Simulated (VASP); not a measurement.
# AlNi (Pm-3m) in VASP: single point with PBEsol

Aim: the single point of AlNi with PBEsol.

Program: VASP 6.6.1. These are calculated values, not measurements. Logs are shortened: lines on timing, memory, paths and dates and some standing lists are left out, and cuts for length are marked.

## Step 1: The cell of the first run

The structure is cubic, space group Pm-3m (No. 221). The conventional cell has a = 2.862 Å, b = 2.862 Å, c = 2.862 Å, α = 90.00°, β = 90.00°, γ = 90.00°. Al (site symmetry m-3m) has 8 Ni at 2.48 Å and 6 Al at 2.86 Å within 3.3 Å. Within 3.3 Å of Ni (site symmetry m-3m) lie 8 Al at 2.48 Å and 6 Ni at 2.86 Å.

## Step 2: Single point, PBEsol

Input file INCAR:

```
SYSTEM = AlNi
  PREC = Accurate
  ENCUT = 600
  EDIFF = 1E-6
  ISMEAR = 0
  SIGMA = 0.1
  LREAL = .False.
  LASPH = .True.
  NELM = 120
  ALGO = Normal
  ISIF = 2
  LWAVE = .False.
  LCHARG = .False.
  GGA = PS
  NBANDS = 14
  GGA_COMPAT = .False.
```

Input file KPOINTS:

```
regular mesh
0
Gamma
  22 22 22
  0 0 0
```

Input file POSCAR:

```
AlNi
1.0
    2.8620207203      0.0000000000      0.0000000000
    0.0000000000      2.8620207203      0.0000000000
    0.0000000000      0.0000000000      2.8620207203
Al Ni
1 1
Direct
    0.5000000000      0.5000000000      0.5000000000
    0.0000000000      0.0000000000      0.0000000000
```

Potentials or basis: VASP PAW PBE potentials, release 64 (Al, Ni).

Launch:

```bash
cat potpaw_PBE.64/Al/POTCAR potpaw_PBE.64/Ni/POTCAR > POTCAR
mpirun -np 1 vasp_std > vasp.out
```

OUTCAR:

```text
SYSTEM = AlNi
   PREC = Accurate
   ENCUT = 600
   EDIFF = 1E-6
   ISMEAR = 0
   LREAL = .False.
   LASPH = .True.
   NELM = 120
   ISIF = 2
   GGA = PS

 ion  position               nearest neighbor table
   1  0.500  0.500  0.500-   2 2.48   2 2.48   2 2.48   2 2.48   2 2.48   2 2.48   2 2.48   2 2.48

   2  0.000  0.000  0.000-   1 2.48   1 2.48   1 2.48   1 2.48   1 2.48   1 2.48   1 2.48   1 2.48

  LATTYP: Found a simple cubic cell.
 ALAT       =     2.8620207203

  Lattice vectors:

 A1 = (   2.8620207203,   0.0000000000,   0.0000000000)
 A2 = (   0.0000000000,   2.8620207203,   0.0000000000)
 A3 = (   0.0000000000,   0.0000000000,   2.8620207203)

Analysis of symmetry for initial positions (statically):
=====================================================================
 Subroutine PRICEL returns:
 Original cell was already a primitive cell.

 Routine SETGRP: Setting up the symmetry group for a
 simple cubic supercell.

 Subroutine GETGRP returns: Found 48 space group operations
 (whereof 48 operations were pure point group operations)
 out of a pool of 48 trial point group operations.

The static configuration has the point symmetry O_h .

Analysis of symmetry for dynamics (positions and initial velocities):
=====================================================================
 Subroutine PRICEL returns:
 Original cell was already a primitive cell.

 Routine SETGRP: Setting up the symmetry group for a
 simple cubic supercell.

 Subroutine GETGRP returns: Found 48 space group operations
 (whereof 48 operations were pure point group operations)
 out of a pool of 48 trial point group operations.

The dynamic configuration has the point symmetry O_h .

 Subroutine INISYM returns: Found 48 space group operations
 (whereof 48 operations are pure point group operations),
 and found     1 'primitive' translations

----------------------------------------------------------------------------------------

                                     Primitive cell

  volume of cell :      23.4433

  direct lattice vectors                    reciprocal lattice vectors
     2.862020720  0.000000000  0.000000000     0.349403480  0.000000000  0.000000000
     0.000000000  2.862020720  0.000000000     0.000000000  0.349403480  0.000000000
     0.000000000  0.000000000  2.862020720     0.000000000  0.000000000  0.349403480

  length of vectors
     2.862020720  2.862020720  2.862020720     0.349403480  0.349403480  0.349403480

  position of ions in fractional coordinates (direct lattice)
     0.500000000  0.500000000  0.500000000
     0.000000000  0.000000000  0.000000000

  ion indices of the primitive-cell ions
   primitive index   ion index
                 1           1
                 2           2

----------------------------------------------------------------------------------------

 KPOINTS: regular mesh

Automatic generation of k-mesh.
 Grid dimensions read from file:
 generate k-points for:   22   22   22

 Generating k-lattice:

  Cartesian coordinates                     Fractional coordinates (reciprocal lattice)
     0.015881976  0.000000000  0.000000000     0.045454545  0.000000000  0.000000000
     0.000000000  0.015881976  0.000000000     0.000000000  0.045454545  0.000000000
     0.000000000  0.000000000  0.015881976     0.000000000  0.000000000  0.045454545

  Length of vectors
     0.015881976  0.015881976  0.015881976

  Shift w.r.t. Gamma in fractional coordinates (k-lattice)
     0.000000000  0.000000000  0.000000000

 Subroutine IBZKPT returns following result:
 ===========================================

 Found    364 irreducible k-points:

 Following reciprocal coordinates:
            Coordinates               Weight
  0.000000  0.000000  0.000000      1.000000
  0.045455  0.000000  0.000000      6.000000
  0.090909  0.000000  0.000000      6.000000
  0.136364  0.000000  0.000000      6.000000
  0.181818  0.000000  0.000000      6.000000
  0.227273  0.000000  0.000000      6.000000
[... 16 lines left out ...]
  0.500000  0.045455  0.000000     12.000000
  0.090909  0.090909  0.000000     12.000000
 [... further k-points ...]
   k-points           NKPTS =    364   k-points in BZ     NKDIM =    364   number of bands    NBANDS=     14
   number of dos      NEDOS =    301   number of ions     NIONS =      2
   total plane-waves  NPLWV =  13824
   dimension x,y,z NGX =    24 NGY =   24 NGZ =   24
   dimension x,y,z NGXF=    48 NGYF=   48 NGZF=   48
   ions per type =               1   1
   NGX,Y,Z   is equivalent  to a cutoff of  13.94, 13.94, 13.94 a.u.
   NGXF,Y,Z  is equivalent  to a cutoff of  27.88, 27.88, 27.88 a.u.
 SYSTEM =  AlNi
   PREC   = accura    normal or accurate (medium, high low for compatibility)
   ISTART =      0    job   : 0-new  1-cont  2-samecut
   ICHARG =      2    charge: 1-file 2-atom 10-const
   ISPIN  =      1    spin polarized calculation?
   LNONCOLLINEAR =      F non collinear calculations
   LSORBIT =      F    spin-orbit coupling
   LASPH  =      T    aspherical Exc in radial PAW
   ENCUT  =  600.0 eV  44.10 Ry    6.64 a.u.   5.72  5.72  5.72*2*pi/ulx,y,z
   NELM   =    120;   NELMIN=  2; NELMDL= -5     # of ELM steps
   EDIFF  = 0.1E-05   stopping-criterion for ELM
   LREAL  =      F    real-space projection
   EDIFFG = 0.1E-04   stopping-criterion for IOM
   NSW    =      0    number of steps for IOM
   IBRION =     -1    ionic relax: 0-MD 1-quasi-New 2-CG
   NFREE  =      0    steps in history (QN), initial steepest desc. (CG)
   ISIF   =      2    stress and relaxation
   ISYM   =      2    0-nonsym 1-usesym 2-fastsym
   POTIM  = 0.5000    time-step for ionic-motion
   TEBEG  =    0.0;   TEEND  =   0.0 temperature during run
   PSTRESS=    0.0 pullay stress
   NELECT =      13.0000    total number of electrons
   NUPDOWN=      -1.0000    fix difference up-down
   EMIN   =  10.00;   EMAX   =-10.00  energy-range for DOS
   EFERMI =   0.00;   METHOD = LEGACY
   ISMEAR =     0;   SIGMA  =   0.10  broadening in eV -4-tet -1-fermi 0-gaus
   EFERMI_NEDOS =   21; number of points for ismear=-14 and -15
   IALGO  =     38    algorithm
   IMIX   =      4    mixing-type and parameters
     AMIX     =   0.40;   BMIX     =  1.00
     AMIX_MAG =   1.60;   BMIX_MAG =  1.00
  volume/ion in A,a.u.               =      11.72        79.10
  Fermi-wavevector in a.u.,A,eV,Ry     =   1.344982  2.541648 24.612625  1.808977
  Thomas-Fermi vector in A             =   2.472932
   LORBIT       =      0    0 simple, 1 ext, 2 COOP (PROOUT), +10 PAW based schemes
   GGA     = PS    functional components
   LHFCALC =     F    Hartree Fock is set to
   AEXX    =    0.0000 exact exchange contribution
   IVDW    =     0    specifies the selected vdW correction
   LEPSILON=     F    determine dielectric tensor
   LRPA    =     F    only Hartree local field effects (RPA)
 non-spin polarized calculation
 Gauss-broadening in eV      SIGMA  =   0.10
  energy-cutoff  :      600.00
  volume of cell :       23.44
 maximum number of plane-waves:       804
 NGX is ok and might be reduce to    24

 number of electron      13.0000011 magnetization

 Free energy of the ion-electron system (eV)
  ---------------------------------------------------
  ext. energy  EPLUGINS =         0.00000000
  ---------------------------------------------------
  free energy    TOTEN  =       -11.58851977 eV

  energy without entropy =      -11.58485936  energy(sigma->0) =      -11.58668957

 E-fermi :  10.1623     XC(G=0): -12.2625

 val. band max:       10.1546320786   @ k =   0.3636   0.3636   0.1364
 cond. band min:      10.1675196270   @ k =   0.3636   0.2727   0.0909
 fundamental gap:      0.0128875484
 Fermi energy:        10.1622784256

 k-point     1 :       0.0000    0.0000    0.0000
  band No.  band energies     occupation
      1      -1.1164      2.00000
      2       6.8302      2.00000
      3       6.8302      2.00000
      4       8.5806      2.00000
      5       8.5806      2.00000
      6       8.5806      2.00000
      7      15.7414      0.00000
      8      15.7414      0.00000
      9      15.7414      0.00000
     10      18.3716      0.00000
     11      18.3716      0.00000
     12      24.2469      0.00000
     13      31.2916      0.00000
     14      31.2916      0.00000

 k-point     2 :       0.0455    0.0000    0.0000
  band No.  band energies     occupation
      1      -1.0778      2.00000
      2       6.8281      2.00000
      3       6.8395      2.00000
      4       8.5633      2.00000
      5       8.5633      2.00000
      6       8.5825      2.00000
      7      15.2710      0.00000
      8      15.7927      0.00000
      9      15.7927      0.00000
     10      18.3732      0.00000
     11      18.8062      0.00000
     12      24.3782      0.00000
     13      30.7785      0.00000
     14      30.7786      0.00000

 k-point     3 :       0.0909    0.0000    0.0000
  band No.  band energies     occupation
      1      -0.9621      2.00000
      2       6.8178      2.00000
      3       6.8668      2.00000
      4       8.5136      2.00000
      5       8.5136      2.00000
      6       8.5878      2.00000
      7      14.3230      0.00000
      8      15.9444      0.00000
      9      15.9444      0.00000
     10      18.3782      0.00000
     11      19.6350      0.00000
     12      24.7865      0.00000
     13      29.7597      0.00000
     14      29.7597      0.00000

 k-point     4 :       0.1364    0.0000    0.0000
  band No.  band energies     occupation
      1      -0.7700      2.00000
      2       6.7872      2.00000
      3       6.9103      2.00000
      4       8.4375      2.00000
      5       8.4375      2.00000
      6       8.5963      2.00000
      7      13.2865      0.00000
      8      16.1908      0.00000
      9      16.1908      0.00000
     10      18.3864      0.00000
     11      20.4510      0.00000
     12      25.4963      0.00000
     13      28.6360      0.00000
     14      28.6360      0.00000

 k-point     5 :       0.1818    0.0000    0.0000
  band No.  band energies     occupation
      1      -0.5028      2.00000
      2       6.7138      2.00000
      3       6.9669      2.00000
      4       8.3437      2.00000
      5       8.3437      2.00000
      6       8.6072      2.00000
      7      12.2901      0.00000
      8      16.5238      0.00000
      9      16.5238      0.00000
     10      18.3975      0.00000
     11      21.1468      0.00000
[... 276 lines left out ...]
 k-point    22 :       0.4545    0.0455    0.0000
  band No.  band energies     occupation
      1       2.5591      2.00000
      2       3.9644      2.00000
      3       7.3182      2.00000
      4       7.8597      2.00000
      5       7.8727      2.00000
      6       8.6558      2.00000
      7       9.5335      2.00000
      8      18.2047      0.00000
      9      19.6675      0.00000
     10      19.8901      0.00000
     11      21.6004      0.00000
     12      21.7433      0.00000
     13      24.6148      0.00000
     14      25.9949      0.00000

 k-point    23 :       0.5000    0.0455    0.0000
  band No.  band energies     occupation
      1       3.2003      2.00000
      2       3.3017      2.00000
      3       7.3294      2.00000
      4       7.8472      2.00000
      5       7.8601      2.00000
      6       8.6577      2.00000
      7       9.5052      2.00000
      8      18.2707      0.00000
      9      19.8648      0.00000
     10      20.3088      0.00000
     11      21.2748      0.00000
     12      21.2957      0.00000
     13      24.9597      0.00000
     14      25.7377      0.00000

 k-point    24 :       0.0909    0.0909    0.0000
  band No.  band energies     occupation
      1      -0.8085      2.00000
      2       6.8386      2.00000
      3       6.8759      2.00000
      4       8.4397      2.00000
      5       8.5060      2.00000
      6       8.5374      2.00000
      7      14.2544      0.00000
      8      14.7685      0.00000
      9      16.1453      0.00000
     10      19.0275      0.00000
     11      20.3567      0.00000
     12      25.2455      0.00000
     13      28.1567      0.00000
     14      29.7931      0.00000

 [... further k-points ...]

------------------------ aborting loop because EDIFF is reached ----------------------------------------

  FORCE on cell =-STRESS in cart. coord.  units (eV):
  Direction    XX          YY          ZZ          XY          YZ          ZX
  --------------------------------------------------------------------------------------
  -------------------------------------------------------------------------------------
  Total        0.0153004      0.0153004      0.0153004      0.0000000      0.0000000     -0.0000000
  in kB        1.0456737      1.0456737      1.0456737      0.0000000      0.0000000     -0.0000000
  external PRESSURE =       1.0456737 kB  Pullay stress =       0.0000000 kB

 VOLUME and BASIS-vectors are now :
 -----------------------------------------------------------------------------
  energy-cutoff  :      600.00
  volume of cell :       23.44
      direct lattice vectors                 reciprocal lattice vectors
     2.862020720  0.000000000  0.000000000     0.349403480  0.000000000  0.000000000
     0.000000000  2.862020720  0.000000000     0.000000000  0.349403480  0.000000000
     0.000000000  0.000000000  2.862020720     0.000000000  0.000000000  0.349403480

 POSITION                                       TOTAL-FORCE (eV/Angst)
 -----------------------------------------------------------------------------------
      1.43101      1.43101      1.43101         0.000000      0.000000      0.000000
      0.00000      0.00000      0.00000         0.000000      0.000000      0.000000
 -----------------------------------------------------------------------------------
    total drift:                                0.000000      0.000000      0.000000

  FREE ENERGIE OF THE ION-ELECTRON SYSTEM (eV)
  ---------------------------------------------------
  free  energy   TOTEN  =       -11.5885197701 eV

  energy  without entropy=      -11.5848593611  energy(sigma->0) =      -11.58668957
```

Wall time 52 s (1 thread of Intel Xeon 8481C, shared host); peak memory 0.27 GiB.

What came out:

* Free energy: -11.5885 eV
* Pressure: 0.1 GPa
* Band gap on the k mesh: zero (an odd number of electrons rules out a gap without spin polarisation)

Caveat: the PAW data sets were made with another functional, which shifts forces and pressure a little. Spin polarisation is off, so any magnetic state and its effect on volume and gap are missing.
